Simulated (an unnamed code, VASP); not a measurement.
**BaTe: VASP beside the unnamed code**

File INCAR:

```
SYSTEM = BaTe
PREC = Accurate
ENCUT = 520
EDIFF = 1E-6
ISMEAR = -1
SIGMA = 0.05
LREAL = .False.
LASPH = .True.
NELM = 80
ALGO = Normal
ISIF = 2
LWAVE = .False.
LCHARG = .False.
GGA = PE
NBANDS = 15
```

File KPOINTS:

```
regular mesh
0
Gamma
  8 8 8
  0 0 0
```

POSCAR

```
BaTe
1.0
    0.0000000000      3.4100000000      3.4100000000
    3.4100000000      0.0000000000      3.4100000000
    3.4100000000      3.4100000000      0.0000000000
Ba Te
1 1
Direct
    0.0000000000      0.0000000000      0.0000000000
    0.5000000000      0.5000000000      0.5000000000
```

Input for the unnamed code:

```yaml
crystal:
  lattice:
    - [0.0, 3.41, 3.41]
    - [3.41, 0.0, 3.41]
    - [3.41, 3.41, 0.0]
  atoms:
    - { symbol: Ba, position: [0.0, 0.0, 0.0] }
    - { symbol: Te, position: [0.5, 0.5, 0.5] }
kpoints:
  mp_grid: { grid: [8, 8, 8] }
scf:
  occupations: { method: fermi_dirac, width: 0.05 }
hamiltonian:
  xc: pbe
  pseudopotentials: { kind: all_electron, lapw: { basis_error: 0.00025 } }
output:
  forces: true
  stress: true
  eigenvalues: true
```

Alike in both runs: task single point; functional PBE; k mesh 8 × 8 × 8; occupations fermi-dirac, width 0.05 eV; no spin polarisation.

|  | VASP | unnamed code |
| --- | --- | --- |
| version | VASP 6.6.1 | unnamed code |
| potentials or method | VASP PAW PBE potentials, release 64 (Ba_sv, Te), cutoff 520 eV | all-electron LAPW, scalar-relativistic |

The unnamed code gave:

| Item | Value |
| --- | --- |
| pressure (GPa) | 3.8 |

Question: What did VASP give for the same quantities?

Answer: Pressure (GPa): 4.2.

The unnamed code ran all-electron here, and VASP with PAW potentials.

Spin-orbit coupling is off throughout.
